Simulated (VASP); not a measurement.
# B16P15 (a cell with a defect) in VASP: further runs

The runs below take B16P15 (a cell with a defect) through single point, with PBE.

All numbers are computed with VASP 6.6.1; they aren't measurements. Logs are shortened: lines on timing, memory, paths and dates and some standing lists are left out, and cuts for length are marked.

### 1 The cell of the first run

The cell holds a defect, 31 atoms: a = 7.878 Å, b = 7.878 Å, c = 7.878 Å, α = 109.47°, β = 109.47°, γ = 109.47°.

### 2 Single point, PBE

Input file INCAR:

```
SYSTEM = B16P15
PREC     = Accurate       ! precision mode
ENCUT    = 420            ! plane-wave cutoff, eV
EDIFF    = 1E-6           ! SCF threshold, eV
ISMEAR   = -1             ! smearing method
SIGMA    = 0.01           ! smearing width, eV
LREAL    = Auto         
LASPH    = .TRUE.         ! aspherical terms in the spheres
NELM     = 120            ! most SCF steps
ALGO     = Normal         ! electronic algorithm
ISIF     = 2              ! what is computed and relaxed
LWAVE    = .FALSE.        ! write WAVECAR
LCHARG   = .FALSE.        ! write CHGCAR
GGA      = PE             ! functional
NBANDS   = 82             ! bands
NELECT   = 122.0        
GGA_COMPAT= .FALSE.
```

Input file KPOINTS:

```
Automatic mesh
0
Gamma
  1 1 1
  0.25 0.25 0.25
```

Input file POSCAR:

```
B16P15
1.0
   -4.5480984036      4.5480984036     -4.5480984036
    4.5480984036      4.5480984036      4.5480984036
    4.5480984036     -4.5480984036     -4.5480984036
B P
16 15
Direct
   -0.0010410483     -0.0006513904     -0.0022228356
   -0.0000862972      0.2492023213      0.7488500634
   -0.0000876428      0.4998075093      0.4982396921
   -0.0010424955      0.7487340392      0.2483722588
    0.2488159508      0.0002472349      0.7488496271
    0.2243586859      0.2247434280      0.4737864755
    0.2488326641      0.4998156479      0.2493044697
    0.2505183360      0.7504141149     -0.0005450442
    0.4994272371      0.0002585868      0.4982335575
    0.4994303509      0.2492096086      0.2493021622
    0.4994407464      0.4998192243      0.0238545696
    0.4994330488      0.7747552689      0.7488461616
    0.7483652245     -0.0006552263      0.2483841982
    0.7500361138      0.2508704595     -0.0005493679
    0.7745333092      0.4998240378      0.7488432793
    0.7500348865      0.7504236330      0.4999027336
   -0.0005667921     -0.0001979105      0.7488503583
    0.0003405761      0.2521546618      0.5012010087
   -0.0005681272      0.4998073982      0.2488389225
   -0.0014648088      0.7512703757      0.0003024378
    0.2517781743      0.0007149500      0.5012047756
    0.2517886870      0.2521769484      0.2497667173
    0.2480162205      0.4998090730     -0.0035100211
    0.2480147278      0.7474396446      0.7488507222
    0.4994344919     -0.0001925315      0.2488452481
    0.4994238750      0.2483789355     -0.0035310703
    0.4994354986      0.7474383611      0.4974190832
    0.7508594401     -0.0011213222      0.0002787291
    0.7470680515      0.2483583674      0.7488425157
    0.7470773215      0.4998240918      0.4973931953
    0.7508527713      0.7512385206      0.2479017910
```

Potentials or basis: VASP PAW PBE potentials, release 64 (B, P).

The run is started by

```console
cat potpaw_PBE.64/B/POTCAR potpaw_PBE.64/P/POTCAR > POTCAR
mpirun -np 1 vasp_std > vasp.out
```

OUTCAR:

```text
SYSTEM = B16P15
   PREC = Accurate
   ENCUT = 420
   EDIFF = 1E-6
   ISMEAR = -1
   LREAL = Auto
   LASPH = .TRUE.
   NELM = 120
   ISIF = 2
   GGA = PE
   NELECT = 122.0

 ion  position               nearest neighbor table
   1  0.999  0.999  0.998-  28 1.96  20 1.96  17 1.96  22 1.99
   2  1.000  0.249  0.749-  18 1.96  23 1.96  17 1.96  29 1.99
   3  1.000  0.500  0.498-  24 1.96  18 1.96  19 1.96  30 1.99
   4  0.999  0.749  0.248-  20 1.96  31 1.96  19 1.96  21 1.99
   5  0.249  0.000  0.749-  26 1.96  21 1.96  17 1.96  24 1.99
   6  0.224  0.225  0.474-  18 1.92  21 1.92  22 1.92
   7  0.249  0.500  0.249-  22 1.96  27 1.96  19 1.96  23 1.99
   8  0.251  0.750  0.999-  24 1.96  23 1.96  25 1.96  20 1.99
   9  0.499  0.000  0.498-  29 1.96  21 1.96  25 1.96  27 1.99
  10  0.499  0.249  0.249-  30 1.96  22 1.96  25 1.96  26 1.99
  11  0.499  0.500  0.024-  31 1.92  23 1.92  26 1.92
  12  0.499  0.775  0.749-  24 1.92  27 1.92  28 1.92
  13  0.748  0.999  0.248-  31 1.96  28 1.96  25 1.96  18 1.99
  14  0.750  0.251  0.999-  29 1.96  26 1.96  19 1.96  28 1.99
  15  0.775  0.500  0.749-  30 1.92  20 1.92  29 1.92
  16  0.750  0.750  0.500-  27 1.96  30 1.96  17 1.96  31 1.99
  17  0.999  1.000  0.749-   5 1.96   1 1.96   2 1.96  16 1.96
  18  0.000  0.252  0.501-   6 1.92   2 1.96   3 1.96  13 1.99
  19  0.999  0.500  0.249-  14 1.96   4 1.96   3 1.96   7 1.96
  20  0.999  0.751  0.000-  15 1.92   4 1.96   1 1.96   8 1.99
  21  0.252  0.001  0.501-   6 1.92   5 1.96   9 1.96   4 1.99
[... 8 lines left out ...]
  30  0.747  0.500  0.497-  15 1.92  16 1.96  10 1.96   3 1.99
  31  0.751  0.751  0.248-  11 1.92  13 1.96   4 1.96  16 1.99

  LATTYP: Found a body centered cubic cell.
 ALAT       =     9.0961968072

  Lattice vectors:

 A1 = (  -4.5480984036,   4.5480984036,  -4.5480984036)
 A2 = (   4.5480984036,   4.5480984036,   4.5480984036)
 A3 = (   4.5480984036,  -4.5480984036,  -4.5480984036)

Analysis of symmetry for initial positions (statically):
=====================================================================
 Subroutine PRICEL returns:
 Original cell was already a primitive cell.

 Routine SETGRP: Setting up the symmetry group for a
 body centered cubic supercell.

 Subroutine GETGRP returns: Found  1 space group operations
 (whereof  1 operations were pure point group operations)
 out of a pool of 48 trial point group operations.

The static configuration has the point symmetry C_1 .

Analysis of symmetry for dynamics (positions and initial velocities):
=====================================================================
 Subroutine PRICEL returns:
[... 149 lines left out ...]
   ISIF   =      2    stress and relaxation
   ISYM   =      2    0-nonsym 1-usesym 2-fastsym
   POTIM  = 0.5000    time-step for ionic-motion
   TEBEG  =    0.0;   TEEND  =   0.0 temperature during run
   PSTRESS=    0.0 pullay stress
   NELECT =     122.0000    total number of electrons
   NUPDOWN=      -1.0000    fix difference up-down
   EMIN   =  10.00;   EMAX   =-10.00  energy-range for DOS
   EFERMI =   0.00;   METHOD = LEGACY
   ISMEAR =    -1;   SIGMA  =   0.01  broadening in eV -4-tet -1-fermi 0-gaus
   EFERMI_NEDOS =   21; number of points for ismear=-14 and -15
   IALGO  =     38    algorithm
   IMIX   =      4    mixing-type and parameters
     AMIX     =   0.40;   BMIX     =  1.00
     AMIX_MAG =   1.60;   BMIX_MAG =  1.00
  volume/ion in A,a.u.               =      12.14        81.92
  Fermi-wavevector in a.u.,A,eV,Ry     =   1.124635  2.125252 17.208701  1.264804
  Thomas-Fermi vector in A             =   2.261308
   LORBIT       =      0    0 simple, 1 ext, 2 COOP (PROOUT), +10 PAW based schemes
   GGA     = PE    functional components
   LHFCALC =     F    Hartree Fock is set to
   AEXX    =    0.0000 exact exchange contribution
   IVDW    =     0    specifies the selected vdW correction
   LEPSILON=     F    determine dielectric tensor
   LRPA    =     F    only Hartree local field effects (RPA)
 non-spin polarized calculation
  energy-cutoff  :      420.00
  volume of cell :      376.31
 maximum number of plane-waves:      7416
 NGX is ok and might be reduce to    54
   NGX = 27   NGY = 27   NGZ = 27

 number of electron     121.9999991 magnetization

 Free energy of the ion-electron system (eV)
  ---------------------------------------------------
  ext. energy  EPLUGINS =         0.00000000
  ---------------------------------------------------
  free energy    TOTEN  =      -202.42194603 eV

  energy without entropy =     -202.42194603  energy(sigma->0) =     -202.42194603

 E-fermi :   6.2160     XC(G=0): -10.6210

 val. band max:        5.9279886548   @ k =   0.2500   0.2500   0.2500
 cond. band min:       8.1306103192   @ k =   0.2500   0.2500   0.2500
 fundamental gap:      2.2026216644
 Fermi energy:         6.2160150471

 k-point     1 :       0.2500    0.2500    0.2500
  band No.  band energies     occupation
      1      -7.4870      2.00000
      2      -7.4869      2.00000
      3      -7.4868      2.00000
      4      -7.0484      2.00000
      5      -4.9200      2.00000
      6      -4.9200      2.00000
[... 65 lines left out ...]
     72       9.8568      0.00000
     73       9.8569      0.00000
 [bands above 73 left out]

------------------------ aborting loop because EDIFF is reached ----------------------------------------

  FORCE on cell =-STRESS in cart. coord.  units (eV):
  Direction    XX          YY          ZZ          XY          YZ          ZX
  --------------------------------------------------------------------------------------
  -------------------------------------------------------------------------------------
  Total      -11.0503902    -11.0494085    -11.0491303     -0.0020955     -0.0097918     -0.0027447
  in kB      -47.0477271    -47.0435474    -47.0423632     -0.0089217     -0.0416890     -0.0116857
  external PRESSURE =     -47.0445459 kB  Pullay stress =       0.0000000 kB

 VOLUME and BASIS-vectors are now :
 -----------------------------------------------------------------------------
  energy-cutoff  :      420.00
  volume of cell :      376.31
      direct lattice vectors                 reciprocal lattice vectors
    -4.548098404  4.548098404 -4.548098404     0.000000000  0.109936056 -0.109936056
     4.548098404  4.548098404  4.548098404     0.109936056  0.109936056  0.000000000
     4.548098404 -4.548098404 -4.548098404     0.109936056  0.000000000 -0.109936056

 POSITION                                       TOTAL-FORCE (eV/Angst)
 -----------------------------------------------------------------------------------
      4.53976      4.55051     -4.53622        -0.000667      0.002791     -0.000309
     -0.00847      2.27526     -6.82015         0.001092     -0.003621      0.000148
     -0.00848      4.55483     -4.54057         0.000200     -0.000369      0.003586
     -0.00842      6.81905     -2.26766         0.000444     -0.000366     -0.003036
      2.27533     -2.27308     -4.53636         0.000100     -0.000193      0.000128
      2.15658     -0.11227     -2.15308        -0.003698     -0.002044      0.002226
[... 23 lines left out ...]
      1.13766      3.40884     -3.38673        -0.000391     -0.001153     -0.006532
      1.12924      5.70418     -1.12573        -0.001451     -0.004321      0.000060
 -----------------------------------------------------------------------------------
    total drift:                               -0.001740      0.002758      0.001251

  FREE ENERGIE OF THE ION-ELECTRON SYSTEM (eV)
  ---------------------------------------------------
  free  energy   TOTEN  =      -202.4219460311 eV

  energy  without entropy=     -202.4219460311  energy(sigma->0) =     -202.42194603
```

stdout:

```text
POSCAR found type information on POSCAR B P
 POSCAR found :  2 types and      31 ions
 scaLAPACK will be used
 LDA part: xc-table for (Slater+PW92), standard interpolation
 POSCAR, INCAR and KPOINTS ok, starting setup
 FFT: planning ... GRIDC
 FFT: planning ... GRID_SOFT
 FFT: planning ... GRID
 WAVECAR not read
 entering main loop
 the old and the new charge density differ
 old charge density:   123.00000 new  122.00000
    0.279E+01
```

It took 77 s on 1 thread of Intel Xeon 8481C, shared host; peak memory 0.36 GiB.

What came out:

| Quantity | Value |
| --- | --- |
| Free energy | -202.4219 eV |
| Largest force | 0.008 eV/Å |

Forces in eV/Å, atoms in the order of the input:
```
B   -0.001  0.003  0.000
B    0.001 -0.004  0.000
B    0.000  0.000  0.004
B    0.000  0.000 -0.003
B    0.000  0.000  0.000
B   -0.004 -0.002  0.002
B    0.001 -0.001  0.001
B    0.003 -0.001  0.000
B   -0.001  0.000  0.001
B   -0.002 -0.001 -0.001
B    0.002 -0.004 -0.003
B    0.005  0.005  0.004
B    0.002  0.000  0.001
B    0.000  0.000 -0.001
B   -0.002  0.001 -0.003
B    0.000  0.002 -0.001
P    0.000  0.000  0.001
P   -0.004  0.002 -0.001
P    0.000  0.000 -0.001
P   -0.007 -0.002  0.002
P    0.000  0.002  0.004
P    0.000 -0.005 -0.001
P    0.000  0.001 -0.003
P   -0.002  0.004  0.000
P    0.001  0.001  0.000
P    0.004  0.001  0.000
P    0.005 -0.001  0.000
P   -0.002 -0.001  0.004
P    0.001  0.007  0.001
P    0.000 -0.001 -0.007
P   -0.001 -0.004  0.000
```

Levels at points of the mesh, in eV from the Fermi level:
```
           k point  band 57  band 58  band 59  band 60  band 61  band 62  band 63  band 64  band 65  band 66
(0.25, 0.25, 0.25)    -0.62    -0.55    -0.55    -0.55    -0.29     1.91     1.91     1.91     3.15     3.15
```

Caveat: the k points lie up to 0.98 Å⁻¹ apart, too coarse for converged energies, forces and pressures; the cell carries a net charge on a neutralising background, which shifts energy and pressure; the cell is charged against a uniform background, so pressure and absolute levels hang on convention.

### 3 Single point, PBE

Input file INCAR:

```
SYSTEM = B16P15
PREC     = Accurate       ! precision mode
ENCUT    = 420            ! plane-wave cutoff, eV
EDIFF    = 1E-6           ! SCF threshold, eV
ISMEAR   = -1             ! smearing method
SIGMA    = 0.01           ! smearing width, eV
LREAL    = Auto         
LASPH    = .True.         ! aspherical terms in the spheres
NELM     = 120            ! most SCF steps
ALGO     = Normal         ! electronic algorithm
ISIF     = 2              ! what is computed and relaxed
LWAVE    = .False.        ! write WAVECAR
LCHARG   = .False.        ! write CHGCAR
GGA      = PE             ! functional
NBANDS   = 82             ! bands
GGA_COMPAT= .False.
```

KPOINTS is that of step 2.

Input file POSCAR:

```
B16P15
1.0
   -4.5480984000      4.5480984000     -4.5480984000
    4.5480984000      4.5480984000      4.5480984000
    4.5480984000     -4.5480984000     -4.5480984000
B P
16 15
Direct
   -0.0024908081     -0.0015606426     -0.0009774432
   -0.0008856045      0.2485303437      0.7505892374
   -0.0023436902      0.4992968293      0.5001670500
   -0.0011012999      0.7494239059      0.2511771218
    0.2476861767     -0.0000019188      0.7507527128
    0.2239995014      0.2266712758      0.4764620920
    0.2477267233      0.4992998907      0.2502740323
    0.2498781467      0.7500877192      0.0013759353
    0.4984522638      0.0002434526      0.4999687964
    0.4981241304      0.2485062857      0.2512938293
    0.4998532232      0.4991973936      0.0248234131
    0.4967406767      0.7719603127      0.7489639726
    0.7468400214     -0.0014465292      0.2499165227
    0.7488525102      0.2494480002      0.0011451460
    0.7726255182      0.4994869200      0.7522839125
    0.7489246622      0.7500985866      0.5019273017
   -0.0016932373     -0.0007454018      0.7505556692
   -0.0011942423      0.2505736538      0.5014774285
   -0.0017189926      0.4993758480      0.2507175981
   -0.0021365819      0.7496421750      0.0013565230
    0.2508997721      0.0025286987      0.5032393630
    0.2490367349      0.2505248349      0.2511990287
    0.2489695738      0.4992927031     -0.0017389183
    0.2475979854      0.7478910844      0.7502087995
    0.4983439971     -0.0006434334      0.2506429820
    0.4987194302      0.2489855853     -0.0002146080
    0.4978900689      0.7481353696      0.4999000933
    0.7476766908     -0.0037560185     -0.0000306757
    0.7475514612      0.2491471235      0.7510840725
    0.7456534718      0.4993515564      0.5012083798
    0.7490245786      0.7496108260      0.2498951035
```

Potentials or basis: VASP PAW PBE potentials, release 64 (B, P).

The run is started by

```console
cat potpaw_PBE.64/B/POTCAR potpaw_PBE.64/P/POTCAR > POTCAR
mpirun -np 1 vasp_std > vasp.out
```

Run time: 2.2 min. Hardware: 1 thread of Intel Xeon 8481C, shared host; peak memory 0.36 GiB.

The run converged. Its results:

| Item | Value |
| --- | --- |
| Free energy | -194.2834 eV |
| Pressure | -0.2 GPa |
| Largest force | 0.014 eV/Å |
| Band gap on the k mesh | zero (an odd number of electrons rules out a gap without spin polarisation) |

Forces in eV/Å, atoms in the order of the input:
```
B    0.000  0.001 -0.003
B    0.000 -0.001  0.004
B   -0.003  0.002  0.001
B   -0.005 -0.002 -0.003
B    0.000 -0.001 -0.003
B   -0.010 -0.002  0.001
B    0.003 -0.002  0.003
B   -0.002  0.003  0.001
B    0.000  0.000 -0.003
B    0.003  0.000  0.002
B    0.013  0.000  0.000
B    0.011  0.004 -0.002
B   -0.003  0.000 -0.001
B    0.003  0.003 -0.004
B   -0.014  0.000 -0.001
B    0.000  0.000  0.004
P    0.001  0.000 -0.001
P    0.005  0.003 -0.004
P    0.000  0.001  0.001
P    0.005 -0.004  0.004
P   -0.002 -0.003  0.006
P   -0.001  0.000 -0.004
P    0.000 -0.001 -0.006
P   -0.001  0.001 -0.001
P    0.000 -0.002  0.001
P   -0.002  0.001  0.004
P   -0.001 -0.003 -0.003
P   -0.001  0.001  0.008
P    0.003  0.003  0.004
P   -0.001  0.001 -0.006
P   -0.001 -0.004  0.002
```

Stress tensor (GPa, compression positive):
```
-0.66  0.00  0.00
 0.00 -0.61  0.00
 0.00  0.00  0.76
```

Levels at points of the mesh, in eV from the Fermi level:
| k point | band 58 | band 59 | band 60 | band 61 | band 62 | band 63 | band 64 | band 65 |
| --- | --- | --- | --- | --- | --- | --- | --- | --- |
| (0.25, 0.25, 0.25) | -2.54 | -2.54 | -2.54 | -2.19 | 0.01 | 0.03 | 0.03 | 1.12 |

Caveat: the k points lie up to 0.98 Å⁻¹ apart, too coarse for converged energies and pressures of a metal; an odd number of electrons without spin polarisation forces a metal; a magnetic or distorted state may lie lower.

### 4 Single point, PBE

Input file INCAR:

```
SYSTEM = B16P15
PREC     = Accurate       ! precision mode
ENCUT    = 420            ! plane-wave cutoff, eV
EDIFF    = 1E-6           ! SCF threshold, eV
ISMEAR   = -1             ! smearing method
SIGMA    = 0.01           ! smearing width, eV
LREAL    = Auto         
LASPH    = .TRUE.         ! aspherical terms in the spheres
NELM     = 120            ! most SCF steps
ALGO     = Normal         ! electronic algorithm
ISIF     = 2              ! what is computed and relaxed
LWAVE    = .FALSE.        ! write WAVECAR
LCHARG   = .FALSE.        ! write CHGCAR
GGA      = PE             ! functional
NBANDS   = 82             ! bands
GGA_COMPAT= .FALSE.
```

KPOINTS is that of step 3.

Changes to POSCAR since step 3:

```diff
@@ -2,5 +2,5 @@
 1.0
-   -4.5480984000      4.5480984000     -4.5480984000
-    4.5480984000      4.5480984000      4.5480984000
-    4.5480984000     -4.5480984000     -4.5480984000
+   -4.5480984036      4.5480984036     -4.5480984036
+    4.5480984036      4.5480984036      4.5480984036
+    4.5480984036     -4.5480984036     -4.5480984036
 B P
```

The run is started by

```console
cat potpaw_PBE.64/B/POTCAR potpaw_PBE.64/P/POTCAR > POTCAR
mpirun -np 1 vasp_std > vasp.out
```

Wall time 86 s (1 thread of Intel Xeon 8481C, shared host); peak memory 0.36 GiB.

The run converged. Its results:

```
Free energy            : -194.2834 eV
Pressure               : -0.2 GPa
Largest force          : 0.014 eV/Å
Band gap on the k mesh : zero (an odd number of electrons rules out a gap without spin polarisation)
```

Forces on the atoms (eV/Å):
```
B    0.000  0.001 -0.003
B    0.000 -0.001  0.004
B   -0.003  0.002  0.001
B   -0.005 -0.002 -0.003
B    0.000 -0.001 -0.003
B   -0.010 -0.002  0.001
B    0.003 -0.002  0.003
B   -0.002  0.003  0.001
B    0.000  0.000 -0.003
B    0.003  0.000  0.002
B    0.013  0.000  0.000
B    0.011  0.004 -0.002
B   -0.003  0.000 -0.001
B    0.003  0.003 -0.004
B   -0.014  0.000 -0.001
B    0.000  0.000  0.004
P    0.001  0.000 -0.001
P    0.005  0.003 -0.004
P    0.000  0.001  0.001
P    0.005 -0.004  0.004
P   -0.002 -0.003  0.006
P   -0.001  0.000 -0.004
P    0.000 -0.001 -0.006
P   -0.001  0.001 -0.001
P    0.000 -0.002  0.001
P   -0.002  0.001  0.004
P   -0.001 -0.003 -0.003
P   -0.001  0.001  0.008
P    0.003  0.003  0.004
P   -0.001  0.001 -0.006
P   -0.001 -0.004  0.002
```

Stress tensor (GPa, compression positive):
```
-0.66  0.00  0.00
 0.00 -0.61  0.00
 0.00  0.00  0.76
```

Levels at points of the mesh, in eV from the Fermi level:
```
           k point  band 58  band 59  band 60  band 61  band 62  band 63  band 64  band 65
(0.25, 0.25, 0.25)    -2.54    -2.54    -2.54    -2.19     0.01     0.03     0.03     1.12
```

Caveat: the k points lie up to 0.98 Å⁻¹ apart, too coarse for converged energies and pressures of a metal; an odd number of electrons without spin polarisation forces a metal; a magnetic or distorted state may lie lower.

The gap in the log of VASP goes by the Fermi energy; the results here count the filled bands.